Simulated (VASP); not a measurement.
**CsO: single point with LDA**

The system is CsO.

```
Cs O
1.0
    -2.16100    3.21500    3.75850
     2.16100   -3.21500    3.75850
     2.16100    3.21500   -3.75850
Cs O
2 2
Direct
  0.75004 0.74722 0.99457
  0.25085 0.25316 0.00558
  0.60023 0.98641 0.59805
  0.39240 0.01042 0.40068
```

* Program: VASP 6.6.1
* Task: single point
* Functional: LDA
* Potentials or basis: VASP PAW LDA potentials, release 64 (Cs_sv, O)
* Cutoff: 520 eV
* k mesh: 4 × 5 × 5
* Occupations: fermi-dirac, width 0.08 eV
* Spin: no spin polarisation

```json
{"Pressure": "-0.9 GPa", "Largest force": "2.717 eV/Å", "Band gap on the k mesh": "1.15 eV"}
```

Forces on the atoms (eV/Å):
```
Cs   0.041  0.005 -0.254
Cs  -0.036 -0.023  0.208
O   -0.013  2.717 -0.052
O    0.009 -2.698  0.097
```

Stress tensor (GPa, compression positive):
```
-2.64 -0.12  0.15
-0.12  3.14 -0.01
 0.15 -0.01 -3.15
```

Levels at points of the mesh, in eV from the valence-band top:
```csv
k point,band 12,band 13,band 14,band 15,band 16,band 17,band 18,band 19
"(0.00, 0.00, 0.00)",-4.93,-4.85,-0.72,0.00,1.15,1.91,2.30,3.50
"(0.50, 0.00, 0.00)",-4.90,-4.74,-0.50,-0.44,1.96,3.07,4.18,4.40
```

Wall time 86 s on 1 thread of AMD EPYC 9R45 96-Core Processor (Zen 5), on a shared host, peak memory 0.22 GiB.

Caveat: spin-orbit coupling is left out, which moves the levels of the heavy elements; an odd mesh through Γ misses points on the zone boundary, where band edges can lie; forces of over 1 eV/Å act on the atoms, so gaps and moduli don't describe the material at rest. Expect the measured gap to be larger: semilocal functionals such as LDA lack the derivative discontinuity.
